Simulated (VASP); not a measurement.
# FeSi2 (P4/mmm) in VASP: relaxation of cell and atoms with LDA

Aim: the relaxation of cell and atoms of FeSi2 with LDA.

Everything below comes from runs of VASP 6.6.1. Logs are shortened: lines on timing, memory, paths and dates and some standing lists are left out, and cuts for length are marked.

## Step 1: The cell of the first run

The structure is tetragonal, space group P4/mmm (No. 123). The conventional cell has a = 2.684 Å, b = 2.684 Å, c = 5.128 Å, α = 90.00°, β = 90.00°, γ = 90.00°. Within 3.1 Å of Fe (site symmetry 4/mmm) lie 8 Si at 2.35 Å and 4 Fe at 2.68 Å. Si (site symmetry 4mm) has 4 Fe at 2.35 Å and 6 Si at 2.36 to 2.77 Å within 3.1 Å.

## Step 2: Relaxation of cell and atoms, LDA

Input file INCAR:

```
SYSTEM = FeSi2
ALGO = Normal
EDIFF = 1E-6
EDIFFG = -0.005
ENCUT = 600
IBRION = 2
ISIF = 3
ISMEAR = 0
LASPH = .True.
LCHARG = .False.
LREAL = .False.
LWAVE = .False.
NELM = 60
NSW = 100
PREC = Accurate
SIGMA = 0.1
```

Input file KPOINTS:

```
k-points
0
Gamma
  16 16 8
  0 0 0
```

Input file POSCAR:

```
FeSi2
1.0
    2.6840000000      0.0000000000      0.0000000000
    0.0000000000      2.6840000000      0.0000000000
    0.0000000000      0.0000000000      5.1280000000
Fe Si
1 2
Direct
    0.0000000000      0.0000000000      0.0000000000
    0.5000000000      0.5000000000      0.2700000000
    0.5000000000      0.5000000000      0.7300000000
```

Potentials or basis: VASP PAW LDA potentials, release 64 (Fe, Si).

On the command line:

```
cat potpaw_LDA.64/Fe/POTCAR potpaw_LDA.64/Si/POTCAR > POTCAR
mpirun -np 1 vasp_std > vasp.out
```

OUTCAR:

```text
SYSTEM = FeSi2
   EDIFF = 1E-6
   EDIFFG = -0.005
   ENCUT = 600
   IBRION = 2
   ISIF = 3
   ISMEAR = 0
   LASPH = .True.
   LREAL = .False.
   NELM = 60
   NSW = 100
   PREC = Accurate

 ion  position               nearest neighbor table
   1  0.000  0.000  0.000-   2 2.35   3 2.35   2 2.35   3 2.35   2 2.35   3 2.35   2 2.35   3 2.35

   2  0.500  0.500  0.270-   1 2.35   1 2.35   1 2.35   1 2.35   3 2.36   3 2.77
   3  0.500  0.500  0.730-   1 2.35   1 2.35   1 2.35   1 2.35   2 2.36   2 2.77

  LATTYP: Found a simple tetragonal cell.
 ALAT       =     2.6840000000
 C/A-ratio  =     1.9105812221

  Lattice vectors:

 A1 = (   2.6840000000,   0.0000000000,   0.0000000000)
 A2 = (   0.0000000000,   2.6840000000,   0.0000000000)
 A3 = (   0.0000000000,   0.0000000000,   5.1280000000)

Analysis of symmetry for initial positions (statically):
=====================================================================
 Subroutine PRICEL returns:
 Original cell was already a primitive cell.

 Routine SETGRP: Setting up the symmetry group for a
 simple tetragonal supercell.

 Subroutine GETGRP returns: Found 16 space group operations
 (whereof 16 operations were pure point group operations)
 out of a pool of 16 trial point group operations.

The static configuration has the point symmetry D_4h.

Analysis of symmetry for dynamics (positions and initial velocities):
=====================================================================
 Subroutine PRICEL returns:
 Original cell was already a primitive cell.

 Routine SETGRP: Setting up the symmetry group for a
 simple tetragonal supercell.

 Subroutine GETGRP returns: Found 16 space group operations
 (whereof 16 operations were pure point group operations)
 out of a pool of 16 trial point group operations.

The dynamic configuration has the point symmetry D_4h.

 Subroutine INISYM returns: Found 16 space group operations
 (whereof 16 operations are pure point group operations),
 and found     1 'primitive' translations

----------------------------------------------------------------------------------------

                                     Primitive cell

  volume of cell :      36.9414

  direct lattice vectors                    reciprocal lattice vectors
     2.684000000  0.000000000  0.000000000     0.372578241  0.000000000  0.000000000
     0.000000000  2.684000000  0.000000000     0.000000000  0.372578241  0.000000000
     0.000000000  0.000000000  5.128000000     0.000000000  0.000000000  0.195007800

  length of vectors
     2.684000000  2.684000000  5.128000000     0.372578241  0.372578241  0.195007800

  position of ions in fractional coordinates (direct lattice)
     0.000000000  0.000000000  0.000000000
     0.500000000  0.500000000  0.270000000
     0.500000000  0.500000000  0.730000000

  ion indices of the primitive-cell ions
   primitive index   ion index
                 1           1
                 2           2
                 3           3

----------------------------------------------------------------------------------------

 KPOINTS: k-points

Automatic generation of k-mesh.
 Grid dimensions read from file:
 generate k-points for:   16   16    8

 Generating k-lattice:

  Cartesian coordinates                     Fractional coordinates (reciprocal lattice)
     0.023286140  0.000000000  0.000000000     0.062500000  0.000000000  0.000000000
     0.000000000  0.023286140  0.000000000     0.000000000  0.062500000  0.000000000
     0.000000000  0.000000000  0.024375975     0.000000000  0.000000000  0.125000000

  Length of vectors
     0.023286140  0.023286140  0.024375975

  Shift w.r.t. Gamma in fractional coordinates (k-lattice)
     0.000000000  0.000000000  0.000000000

 Subroutine IBZKPT returns following result:
 ===========================================

 Found    225 irreducible k-points:

 Following reciprocal coordinates:
            Coordinates               Weight
  0.000000  0.000000  0.000000      1.000000
  0.062500  0.000000  0.000000      4.000000
  0.125000  0.000000  0.000000      4.000000
  0.187500  0.000000  0.000000      4.000000
  0.250000  0.000000  0.000000      4.000000
  0.312500  0.000000  0.000000      4.000000
[... 16 lines left out ...]
  0.437500  0.125000  0.000000      8.000000
  0.500000  0.125000  0.000000      4.000000
 [... further k-points ...]
   k-points           NKPTS =    225   k-points in BZ     NKDIM =    225   number of bands    NBANDS=     12
   number of dos      NEDOS =    301   number of ions     NIONS =      3
   total plane-waves  NPLWV =  24192
   dimension x,y,z NGX =    24 NGY =   24 NGZ =   42
   dimension x,y,z NGXF=    48 NGYF=   48 NGZF=   84
   ions per type =               1   2
   NGX,Y,Z   is equivalent  to a cutoff of  14.87, 14.87, 13.62 a.u.
   NGXF,Y,Z  is equivalent  to a cutoff of  29.73, 29.73, 27.23 a.u.
 SYSTEM =  FeSi2
   PREC   = accura    normal or accurate (medium, high low for compatibility)
   ISTART =      0    job   : 0-new  1-cont  2-samecut
   ICHARG =      2    charge: 1-file 2-atom 10-const
   ISPIN  =      1    spin polarized calculation?
   LNONCOLLINEAR =      F non collinear calculations
   LSORBIT =      F    spin-orbit coupling
   LASPH  =      T    aspherical Exc in radial PAW
   ENCUT  =  600.0 eV  44.10 Ry    6.64 a.u.   5.36  5.36 10.24*2*pi/ulx,y,z
   NELM   =     60;   NELMIN=  2; NELMDL= -5     # of ELM steps
   EDIFF  = 0.1E-05   stopping-criterion for ELM
   LREAL  =      F    real-space projection
   EDIFFG = -.5E-02   stopping-criterion for IOM
   NSW    =    100    number of steps for IOM
   IBRION =      2    ionic relax: 0-MD 1-quasi-New 2-CG
   NFREE  =      1    steps in history (QN), initial steepest desc. (CG)
   ISIF   =      3    stress and relaxation
   ISYM   =      2    0-nonsym 1-usesym 2-fastsym
   POTIM  = 0.5000    time-step for ionic-motion
   TEBEG  =    0.0;   TEEND  =   0.0 temperature during run
   PSTRESS=    0.0 pullay stress
   NELECT =      16.0000    total number of electrons
   NUPDOWN=      -1.0000    fix difference up-down
   EMIN   =  10.00;   EMAX   =-10.00  energy-range for DOS
   EFERMI =   0.00;   METHOD = LEGACY
   ISMEAR =     0;   SIGMA  =   0.10  broadening in eV -4-tet -1-fermi 0-gaus
   EFERMI_NEDOS =   21; number of points for ismear=-14 and -15
   IALGO  =     38    algorithm
   IMIX   =      4    mixing-type and parameters
     AMIX     =   0.40;   BMIX     =  1.00
     AMIX_MAG =   1.60;   BMIX_MAG =  1.00
  volume/ion in A,a.u.               =      12.31        83.10
  Fermi-wavevector in a.u.,A,eV,Ry     =   1.238636  2.340683 20.874330  1.534220
  Thomas-Fermi vector in A             =   2.373153
   LORBIT       =      0    0 simple, 1 ext, 2 COOP (PROOUT), +10 PAW based schemes
   GGA     = CA    functional components
   LHFCALC =     F    Hartree Fock is set to
   AEXX    =    0.0000 exact exchange contribution
   IVDW    =     0    specifies the selected vdW correction
   LEPSILON=     F    determine dielectric tensor
   LRPA    =     F    only Hartree local field effects (RPA)
 conjugate gradient relaxation of ions
 non-spin polarized calculation
 Gauss-broadening in eV      SIGMA  =   0.10
  energy-cutoff  :      600.00
  volume of cell :       36.94
 maximum number of plane-waves:      1253
 NGX is ok and might be reduce to    24
   NGX = 11   NGY = 11   NGZ = 21

--------------------------------------- Ionic step        1  -------------------------------------------

 number of electron      16.0000000 magnetization

 Free energy of the ion-electron system (eV)
  ---------------------------------------------------
  ext. energy  EPLUGINS =         0.00000000
  ---------------------------------------------------
  free energy    TOTEN  =       -22.84473280 eV

  energy without entropy =      -22.83934961  energy(sigma->0) =      -22.84204120

 E-fermi :   9.9391     XC(G=0): -12.1222

 val. band max:        9.9348173386   @ k =   0.4375   0.2500   0.0000
 cond. band min:       9.9422209183   @ k =   0.4375   0.4375   0.0000
 fundamental gap:      0.0074035797
 Fermi energy:         9.9390999863

 k-point     1 :       0.0000    0.0000    0.0000
  band No.  band energies     occupation
      1      -3.9505      2.00000
      2       0.7785      2.00000
      3       2.0269      2.00000
      4       6.3203      2.00000
      5       8.2860      2.00000
      6       8.4125      2.00000
      7       8.4125      2.00000
      8       9.3053      2.00000
      9      14.4865      0.00000
     10      14.4865      0.00000
     11      16.3682      0.00000
     12      17.1660      0.00000
[... 331 lines left out ...]
 k-point    24 :       0.5000    0.1250    0.0000
  band No.  band energies     occupation
      1       0.2744      2.00000
      2       2.3373      2.00000
      3       3.1801      2.00000
      4       5.4646      2.00000
      5       6.0121      2.00000
      6       7.0413      2.00000
      7       7.9930      2.00000
      8       9.1563      2.00000
      9      10.0284      0.20658
     10      11.3643      0.00000
     11      12.3543      0.00000
     12      15.2760      0.00000

 [... further k-points ...]

------------------------ aborting loop because EDIFF is reached ----------------------------------------

  FORCE on cell =-STRESS in cart. coord.  units (eV):
  Direction    XX          YY          ZZ          XY          YZ          ZX
  --------------------------------------------------------------------------------------
  -------------------------------------------------------------------------------------
  Total       -1.0661861     -1.0661861     -1.6202717      0.0000000      0.0000000      0.0000000
  in kB      -46.2413555    -46.2413555    -70.2724993      0.0000000      0.0000000      0.0000000
  external PRESSURE =     -54.2517368 kB  Pullay stress =       0.0000000 kB
[... 92 lines left out ...]
  FREE ENERGIE OF THE ION-ELECTRON SYSTEM (eV)
  ---------------------------------------------------
  free  energy   TOTEN  =       -22.8632587565 eV

  energy  without entropy=      -22.8583045298  energy(sigma->0) =      -22.86078164

[... ionic steps 4 to 12 ...]

--------------------------------------- Ionic step       13  -------------------------------------------

 number of electron      15.9999998 magnetization

------------------------ aborting loop because EDIFF is reached ----------------------------------------

  FORCE on cell =-STRESS in cart. coord.  units (eV):
  Direction    XX          YY          ZZ          XY          YZ          ZX
  --------------------------------------------------------------------------------------
  -------------------------------------------------------------------------------------
  Total        0.0213607      0.0213607      0.0082197      0.0000000      0.0000000     -0.0000000
  in kB        0.9529622      0.9529622      0.3667067      0.0000000      0.0000000     -0.0000000
  external PRESSURE =       0.7575437 kB  Pullay stress =       0.0000000 kB
[... 59 lines left out ...]
  energy  without entropy=      -22.8591843929  energy(sigma->0) =      -22.86164751

--------------------------------------- Ionic step       15  -------------------------------------------

 number of electron      15.9999998 magnetization

 Free energy of the ion-electron system (eV)
  ---------------------------------------------------
  ext. energy  EPLUGINS =         0.00000000
  ---------------------------------------------------
  free energy    TOTEN  =       -22.86411057 eV

  energy without entropy =      -22.85918412  energy(sigma->0) =      -22.86164735

 E-fermi :  10.3023     XC(G=0): -12.2545

 val. band max:       10.2915403582   @ k =   0.5000   0.4375   0.3750
 cond. band min:      10.3167097030   @ k =   0.5000   0.2500   0.0000
 fundamental gap:      0.0251693448
 Fermi energy:        10.3023176043

 k-point     1 :       0.0000    0.0000    0.0000
  band No.  band energies     occupation
      1      -3.8029      2.00000
      2       1.0864      2.00000
      3       2.2140      2.00000
      4       6.5734      2.00000
      5       8.5905      2.00000
      6       8.7461      2.00000
      7       8.7461      2.00000
      8       9.6727      2.00000
      9      14.9665      0.00000
     10      14.9665      0.00000
     11      16.9872      0.00000
     12      17.5322      0.00000
[... 331 lines left out ...]
 k-point    24 :       0.5000    0.1250    0.0000
  band No.  band energies     occupation
      1       0.5254      2.00000
      2       2.5390      2.00000
      3       3.4753      2.00000
      4       5.7248      2.00000
      5       6.3233      2.00000
      6       7.3000      2.00000
      7       8.3232      2.00000
      8       9.5105      2.00000
      9      10.3940      0.19463
     10      11.8872      0.00000
     11      12.7485      0.00000
     12      15.7106      0.00000

 [... further k-points ...]

------------------------ aborting loop because EDIFF is reached ----------------------------------------

  FORCE on cell =-STRESS in cart. coord.  units (eV):
  Direction    XX          YY          ZZ          XY          YZ          ZX
  --------------------------------------------------------------------------------------
  -------------------------------------------------------------------------------------
  Total        0.0050382      0.0050382     -0.0110089      0.0000000      0.0000000      0.0000000
  in kB        0.2247650      0.2247650     -0.4911364      0.0000000      0.0000000      0.0000000
  external PRESSURE =      -0.0138688 kB  Pullay stress =       0.0000000 kB
[... 18 lines left out ...]
  FREE ENERGIE OF THE ION-ELECTRON SYSTEM (eV)
  ---------------------------------------------------
  free  energy   TOTEN  =       -22.8641105678 eV

  energy  without entropy=      -22.8591841242  energy(sigma->0) =      -22.86164735

 reached required accuracy - stopping structural energy minimisation
```

Run time: 7.6 min. Hardware: 1 thread of Intel Xeon Platinum 8259CL at 2.50GHz (Skylake/Cascade Lake), shared host; peak memory 0.26 GiB.

What came out:

- Free energy: -22.8641 eV
- Relaxed volume: 11.97 Å³/atom
- Relaxed cell: a = 2.661 Å, b = 2.661 Å, c = 5.071 Å, α = 90.00°, β = 90.00°, γ = 90.00°
- Space group after relaxing (to 0.1 Å): P4/mmm (No. 123)
- Energy gained by relaxing: 6.5 meV/atom
- Ionic steps: 15
- Pressure after relaxing: 0.0 GPa
- Band gap on the k mesh: zero (bands 8 and 9 overlap by 0.34 eV)

The path:
| step | energy change (eV) | largest force (eV/Å) | pressure (GPa) | volume (Å³) |
| --- | --- | --- | --- | --- |
| 1 | 0.0000 | 0.1157 | -5.43 | 36.94 |
| 2 | 0.0101 | 0.1979 | 7.73 | 34.76 |
| 3 | -0.0185 | 0.1622 | 0.04 | 35.95 |
| 4 | -0.0185 | 0.1627 | 0.17 | 35.93 |
| 5 | -0.0192 | 0.0749 | 0.03 | 35.91 |
| 6 | -0.0193 | 0.0011 | 0.02 | 35.92 |
| 7 | -0.0194 | 0.0001 | -0.10 | 35.92 |
| 8 | -0.0194 | 0.0013 | 0.21 | 35.92 |
| 9 | -0.0194 | 0.0004 | -0.20 | 35.92 |
| 10 | -0.0193 | 0.0050 | 0.18 | 35.87 |
| 11 | -0.0194 | 0.0007 | -0.01 | 35.91 |
| 12 | -0.0194 | 0.0016 | -0.17 | 35.91 |
| 13 | -0.0194 | 0.0003 | 0.08 | 35.91 |
| 14 | -0.0194 | 0.0010 | -0.05 | 35.91 |
| 15 | -0.0194 | 0.0008 | 0.00 | 35.91 |

Final structure:
```yaml
crystal:
  lattice:
    - [2.66116, 0.00000, 0.00000]
    - [0.00000, 2.66116, 0.00000]
    - [0.00000, 0.00000, 5.07120]
  atoms:
    - { symbol: Fe, position: [0.00000, 0.00000, 0.00000] }
    - { symbol: Si, position: [0.50000, 0.50000, 0.27152] }
    - { symbol: Si, position: [0.50000, 0.50000, 0.72848] }
```

Caveat: the run has no spin polarisation. LDA usually gives volumes a few per cent too small.

The gap in the log of VASP goes by the Fermi energy; the results here count the filled bands.